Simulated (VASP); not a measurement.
Wanted: the native input for a VASP 6.6.1 run.

```
Task                   : single point
Functional             : PBEsol
Dispersion             : D3(BJ)
Potentials or basis    : VASP PAW PBE potentials, release 64 (S, W_sv)
Cutoff                 : 520 eV
k mesh                 : 6 × 6 × 1
Occupations            : gaussian, width 0.04 eV
Spin                   : no spin polarisation
Dipole correction      : yes
Further INCAR settings : ALGO = Normal; EDIFF = 1e-06; NBANDS = 64
```

The structure of WS2 (g.a) lies in POSCAR:

```
WS2
1.0
    6.2444281070      0.0000000000      0.0000000000
   -3.1222140535      5.4078333728      0.0000000000
    0.0000000000      0.0000000000     24.2400000000
S W
8 4
Direct
    0.3333333333      0.1666666667      0.3133987360
    0.3333835606      0.6657606418      0.3133992725
    0.8324710794      0.1648359870      0.3133990370
    0.8343154361      0.6657941645      0.3133975682
    0.3331695744      0.1677117949      0.4429560066
    0.3333964825      0.6657676479      0.4433863397
    0.8314115307      0.1636374641      0.4429592143
    0.8355210617      0.6659443502      0.4429361531
    0.1657446253      0.3327000382      0.3782992140
    0.1679488104      0.8333896288      0.3782955089
    0.6666934147      0.3324198318      0.3782908875
    0.6664488407      0.8312183778      0.3782961558
```

One way to write it, as run:

INCAR

```
SYSTEM = WS2
PREC = Accurate
ENCUT = 520
EDIFF = 1E-6
ISMEAR = 0
SIGMA = 0.04
LREAL = .FALSE.
LASPH = .TRUE.
NELM = 100
ALGO = Normal
ISIF = 2
LWAVE = .FALSE.
LCHARG = .FALSE.
LDIPOL = .TRUE.
IDIPOL = 3
DIPOL = 0.5 0.5 0.378
GGA = PS
IVDW = 12
NBANDS = 64
```

KPOINTS

```
Automatic mesh
0
G
  6 6 1
  0 0 0
```

Potentials or basis: VASP PAW PBE potentials, release 64 (S, W_sv).

Command:

```console
$ cat potpaw_PBE.64/S/POTCAR potpaw_PBE.64/W_sv/POTCAR > POTCAR
$ mpirun -np 1 vasp_std > vasp.out
```

Results of the run:

```
Largest force              : 0.154 eV/Å
Band gap on the k mesh     : 1.99 eV
Dispersion energy per atom : -0.253 eV
```

Caveat: the PAW data sets were made with another functional, which shifts forces and pressure a little; spin-orbit coupling is left out, which moves the levels of the heavy elements.

It took 40 min on 1 thread of Intel(R) Xeon(R) Platinum 8259CL CPU @ 2.50GHz (Skylake/Cascade Lake), on a shared host, peak memory 1.3 GiB.
